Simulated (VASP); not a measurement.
ZrS, 2 atoms in the cell. The cell holds a wire or tube with vacuum around it, 2 atoms: a = 10.100 Å, b = 9.300 Å, c = 4.324 Å, α = 90.00°, β = 90.00°, γ = 90.00°. 

* Program: VASP 6.6.1
* Task: single point
* Functional: r2SCAN
* Potentials or basis: VASP PAW PBE potentials, release 64 (Zr_sv, S)
* Cutoff: 520 eV
* k mesh: 1 × 1 × 15
* Occupations: gaussian, width 0.05 eV
* Spin: collinear spin
* Starting moments: [1.5, 0.5] μB
* Dipole correction: no
* Further INCAR settings: ALGO = Normal; EDIFF = 1e-06; NBANDS = 20

Potentials or basis: VASP PAW PBE potentials, release 64 (Zr_sv, S).

Command:

```sh
$ cat potpaw_PBE.64/Zr_sv/POTCAR potpaw_PBE.64/S/POTCAR > POTCAR
$ cp INCAR.step1 INCAR
$ mpirun -np 1 vasp_std > vasp.out
$ cp INCAR.step2 INCAR
$ mpirun -np 1 vasp_std > vasp.out
```

Hardware: 1 thread of Intel Xeon 8259CL, with other jobs on the host.

Question: Estimate the wall time of this run.

Answer: Wall time 25 min on 1 thread of Intel Xeon 8259CL (shared host), peak memory 0.7 GiB. Counts: k points 8.
